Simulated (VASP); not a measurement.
Write the native input for VASP 6.6.1 that does the following.

```
Task                   : relaxation of cell and atoms
Functional             : PBE
Potentials or basis    : VASP PAW PBE potentials, release 64 (Ta_pv, Nb_sv, N)
Cutoff                 : 600 eV
k mesh                 : 6 × 6 × 6
Occupations            : gaussian, width 0.1 eV
Spin                   : no spin polarisation
Dipole correction      : no
Further INCAR settings : ALGO = Normal; EDIFF = 1e-07; IBRION = 2; EDIFFG = -0.04; NSW = 90; ISIF = 3
```

The structure of TaNb2N3 lies in POSCAR:

```
TaNb2N3
1.0
    5.1478411300      0.0000000000      0.0000000000
   -2.5739205600      4.4581611900      0.0000000000
    0.0000000000      0.0000000000      3.2291002400
Ta Nb N
1 2 3
Direct
    0.0000000000      0.0000000000      0.0000000000
    0.3333333300      0.6666666700      0.0000000000
    0.6666666700      0.3333333300      0.0000000000
    0.5000000000      0.0000000000      0.5000000000
    0.5000000000      0.5000000000      0.5000000000
    0.0000000000      0.5000000000      0.5000000000
```

The cell was generated, and may not be a known phase.

The input as run:

INCAR

```
PREC = Accurate
ENCUT = 600
EDIFF = 1E-7
ISMEAR = 0
SIGMA = 0.1
LREAL = F
LASPH = T
NELM = 60
ALGO = Normal
ISIF = 3
LWAVE = F
LCHARG = F
GGA = PE
IBRION = 2
NSW = 90
EDIFFG = -0.04
```

KPOINTS

```
Automatic mesh
0
Gamma
  6 6 6
```

Potentials or basis: VASP PAW PBE potentials, release 64 (Ta_pv, Nb_sv, N).

Run with:

```console
$ cat potpaw_PBE.64/Ta_pv/POTCAR potpaw_PBE.64/Nb_sv/POTCAR potpaw_PBE.64/N/POTCAR > POTCAR
$ mpirun -np 1 vasp_std > vasp.out
```

It gave:

```
Relaxed volume                        : 12.20 Å³/atom
Relaxed cell                          : a = 5.438 Å, b = 5.438 Å, c = 2.859 Å, α = 90.00°, β = 90.00°, γ = 120.00°
Space group after relaxing (to 0.1 Å) : P6/mmm (No. 191)
Energy gained by relaxing             : 279.8 meV/atom
Ionic steps                           : 8
Pressure after relaxing               : 0.1 GPa
Band gap on the k mesh                : zero (bands 26 and 27 overlap by 1.24 eV)
```

Caveat: spin-orbit coupling is left out, which moves the levels of the heavy elements.

It took 7.4 min on 1 thread of Intel(R) Xeon(R) 6975P-C (Granite Rapids), with other jobs on the host, peak memory 0.28 GiB.
